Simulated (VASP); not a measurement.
# PdAu3 (Pm-3m) in VASP: single point with LDA

Aim: the single point of PdAu3 with LDA.

Everything below comes from runs of VASP 6.6.1. Logs are shortened: lines on timing, memory, paths and dates and some standing lists are left out, and cuts for length are marked.

### Step 1. The cell of the first run

It takes space group Pm-3m (No. 221, cubic). The conventional cell has a = 4.071 Å, b = 4.071 Å, c = 4.071 Å, α = 90.00°, β = 90.00°, γ = 90.00°. Within 3.8 Å of Pd (site symmetry m-3m) lie 12 Au at 2.88 Å. Within 3.8 Å of Au (site symmetry 4/mmm) lie 4 Pd at 2.88 Å and 8 Au at 2.88 Å.

### Step 2. Single point, LDA

Input file INCAR:

```
PREC     = Accurate       # precision mode
ENCUT    = 500            # plane-wave cutoff, eV
EDIFF    = 1E-6           # SCF threshold, eV
ISMEAR   = 1              # smearing method
SIGMA    = 0.05           # smearing width, eV
LREAL    = F              # projectors in reciprocal space
LASPH    = T              # aspherical terms in the spheres
NELM     = 120            # most SCF steps
ALGO     = Normal         # electronic algorithm
ISIF     = 2              # what is computed and relaxed
LWAVE    = F              # write WAVECAR
LCHARG   = F              # write CHGCAR
GGA      = CA             # functional
NBANDS   = 30             # bands
GGA_COMPAT= F
```

Input file KPOINTS:

```
regular mesh
0
Gamma
  6 6 6
```

Input file POSCAR:

```
PdAu3
1.0
    4.0710830000      0.0000000000      0.0000000000
    0.0000000000      4.0710830000      0.0000000000
    0.0000000000      0.0000000000      4.0710830000
Pd Au
1 3
Direct
    0.0000000000      0.0000000000      0.0000000000
    0.0000000000      0.5000000000      0.5000000000
    0.5000000000      0.0000000000      0.5000000000
    0.5000000000      0.5000000000      0.0000000000
```

Potentials or basis: VASP PAW LDA potentials, release 64 (Pd, Au).

Launch:

```
cat potpaw_LDA.64/Pd/POTCAR potpaw_LDA.64/Au/POTCAR > POTCAR
mpirun -np 1 vasp_std > vasp.out
```

OUTCAR:

```text
PREC = Accurate
   ENCUT = 500
   EDIFF = 1E-6
   ISMEAR = 1
   LREAL = F
   LASPH = T
   NELM = 120
   ISIF = 2
   GGA = CA

 ion  position               nearest neighbor table
   1  0.000  0.000  0.000-   2 2.88   3 2.88   4 2.88   2 2.88   3 2.88   2 2.88   4 2.88   2 2.88
                             3 2.88   4 2.88   3 2.88   4 2.88
   2  0.000  0.500  0.500-   1 2.88   3 2.88   4 2.88   1 2.88   4 2.88   1 2.88   3 2.88   1 2.88
                             3 2.88   4 2.88   4 2.88   3 2.88
   3  0.500  0.000  0.500-   1 2.88   2 2.88   4 2.88   1 2.88   4 2.88   2 2.88   4 2.88   4 2.88
                             1 2.88   2 2.88   1 2.88   2 2.88
   4  0.500  0.500  0.000-   1 2.88   2 2.88   3 2.88   2 2.88   3 2.88   1 2.88   3 2.88   3 2.88
                             1 2.88   2 2.88   2 2.88   1 2.88

  LATTYP: Found a simple cubic cell.
 ALAT       =     4.0710830000

  Lattice vectors:

 A1 = (   4.0710830000,   0.0000000000,   0.0000000000)
 A2 = (   0.0000000000,   4.0710830000,   0.0000000000)
 A3 = (   0.0000000000,   0.0000000000,   4.0710830000)

Analysis of symmetry for initial positions (statically):
=====================================================================
 Subroutine PRICEL returns:
 Original cell was already a primitive cell.

 Routine SETGRP: Setting up the symmetry group for a
 simple cubic supercell.

 Subroutine GETGRP returns: Found 48 space group operations
 (whereof 48 operations were pure point group operations)
 out of a pool of 48 trial point group operations.

The static configuration has the point symmetry O_h .

Analysis of symmetry for dynamics (positions and initial velocities):
=====================================================================
 Subroutine PRICEL returns:
 Original cell was already a primitive cell.

 Routine SETGRP: Setting up the symmetry group for a
 simple cubic supercell.

 Subroutine GETGRP returns: Found 48 space group operations
 (whereof 48 operations were pure point group operations)
 out of a pool of 48 trial point group operations.

The dynamic configuration has the point symmetry O_h .

 Subroutine INISYM returns: Found 48 space group operations
 (whereof 48 operations are pure point group operations),
 and found     1 'primitive' translations

----------------------------------------------------------------------------------------

                                     Primitive cell

  volume of cell :      67.4730

  direct lattice vectors                    reciprocal lattice vectors
[... 89 lines left out ...]
   NSW    =      0    number of steps for IOM
   IBRION =     -1    ionic relax: 0-MD 1-quasi-New 2-CG
   NFREE  =      0    steps in history (QN), initial steepest desc. (CG)
   ISIF   =      2    stress and relaxation
   ISYM   =      2    0-nonsym 1-usesym 2-fastsym
   POTIM  = 0.5000    time-step for ionic-motion
   TEBEG  =    0.0;   TEEND  =   0.0 temperature during run
   PSTRESS=    0.0 pullay stress
   NELECT =      43.0000    total number of electrons
   NUPDOWN=      -1.0000    fix difference up-down
   EMIN   =  10.00;   EMAX   =-10.00  energy-range for DOS
   EFERMI =   0.00;   METHOD = LEGACY
   ISMEAR =     1;   SIGMA  =   0.05  broadening in eV -4-tet -1-fermi 0-gaus
   EFERMI_NEDOS =   21; number of points for ismear=-14 and -15
   IALGO  =     38    algorithm
   IMIX   =      4    mixing-type and parameters
     AMIX     =   0.40;   BMIX     =  1.00
     AMIX_MAG =   1.60;   BMIX_MAG =  1.00
  volume/ion in A,a.u.               =      16.87       113.83
  Fermi-wavevector in a.u.,A,eV,Ry     =   1.408816  2.662277 27.004344  1.984763
  Thomas-Fermi vector in A             =   2.530935
   LORBIT       =      0    0 simple, 1 ext, 2 COOP (PROOUT), +10 PAW based schemes
   GGA     = CA    functional components
   LHFCALC =     F    Hartree Fock is set to
   AEXX    =    0.0000 exact exchange contribution
   IVDW    =     0    specifies the selected vdW correction
   LEPSILON=     F    determine dielectric tensor
   LRPA    =     F    only Hartree local field effects (RPA)
 non-spin polarized calculation
 Methfessel and Paxton  Order N= 1 SIGMA  =   0.05
  energy-cutoff  :      500.00
  volume of cell :       67.47
 maximum number of plane-waves:      1743
 NGX is ok and might be reduce to    30

 number of electron      42.9999990 magnetization

 Free energy of the ion-electron system (eV)
  ---------------------------------------------------
  ext. energy  EPLUGINS =         0.00000000
  ---------------------------------------------------
  free energy    TOTEN  =       -20.03162982 eV

  energy without entropy =      -20.03022883  energy(sigma->0) =      -20.03116283

 E-fermi :   8.6455     XC(G=0): -12.9568

 val. band max:        8.6381992657   @ k =   0.3333   0.1667   0.1667
 cond. band min:       8.8088775845   @ k =   0.5000   0.5000   0.3333
 fundamental gap:      0.1706783189
 Fermi energy:         8.6455130031

 k-point     1 :       0.0000    0.0000    0.0000
  band No.  band energies     occupation
      1      -0.2798      2.00000
      2       2.1468      2.00000
      3       2.5442      2.00000
      4       2.5442      2.00000
      5       2.6256      2.00000
      6       2.6256      2.00000
[... 649 lines left out ...]
     29      23.3079      0.00000
     30      23.5103      0.00000

------------------------ aborting loop because EDIFF is reached ----------------------------------------

  FORCE on cell =-STRESS in cart. coord.  units (eV):
  Direction    XX          YY          ZZ          XY          YZ          ZX
  --------------------------------------------------------------------------------------
  -------------------------------------------------------------------------------------
  Total       -4.1259568     -4.1259568     -4.1259568     -0.0000000      0.0000000      0.0000000
  in kB      -97.9727693    -97.9727693    -97.9727693     -0.0000000      0.0000000      0.0000000
  external PRESSURE =     -97.9727693 kB  Pullay stress =       0.0000000 kB

 VOLUME and BASIS-vectors are now :
 -----------------------------------------------------------------------------
  energy-cutoff  :      500.00
  volume of cell :       67.47
      direct lattice vectors                 reciprocal lattice vectors
     4.071083000  0.000000000  0.000000000     0.245634884  0.000000000  0.000000000
     0.000000000  4.071083000  0.000000000     0.000000000  0.245634884  0.000000000
     0.000000000  0.000000000  4.071083000     0.000000000  0.000000000  0.245634884

 POSITION                                       TOTAL-FORCE (eV/Angst)
 -----------------------------------------------------------------------------------
      0.00000      0.00000      0.00000         0.000000      0.000000      0.000000
      0.00000      2.03554      2.03554         0.000000      0.000000      0.000000
      2.03554      0.00000      2.03554         0.000000      0.000000      0.000000
      2.03554      2.03554      0.00000         0.000000      0.000000      0.000000
 -----------------------------------------------------------------------------------
    total drift:                                0.000000      0.000000     -0.000000

  FREE ENERGIE OF THE ION-ELECTRON SYSTEM (eV)
  ---------------------------------------------------
  free  energy   TOTEN  =       -20.0316298241 eV

  energy  without entropy=      -20.0302288297  energy(sigma->0) =      -20.03116283
```

Run time: 28 s. Hardware: 1 thread of Intel Xeon 8481C, shared host; peak memory 0.17 GiB.

Results:

```yaml
Free_energy: -20.0316 eV
Pressure: -9.8 GPa
Band_gap_on_the_k_mesh: zero (an odd number of electrons rules out a gap without spin polarisation)
```

Levels at points of the mesh, in eV from the Fermi level:
| k point | band 19 | band 20 | band 21 | band 22 | band 23 | band 24 |
| --- | --- | --- | --- | --- | --- | --- |
| (0.00, 0.00, 0.00) | -0.22 | -0.22 | -0.22 | 1.81 | 1.81 | 1.81 |
| (0.50, 0.00, 0.00) | -1.34 | -1.21 | -1.10 | -0.23 | 5.31 | 6.78 |
| (0.50, 0.50, 0.00) | -1.55 | -1.53 | 0.27 | 0.27 | 0.86 | 1.35 |
| (0.50, 0.50, 0.50) | -0.59 | -0.57 | -0.57 | -0.05 | -0.05 | -0.05 |

Caveat: the cell stands under tension; spin-orbit coupling is left out, which moves the levels of the heavy elements.

The gap in the log of VASP goes by the Fermi energy; the results here count the filled bands.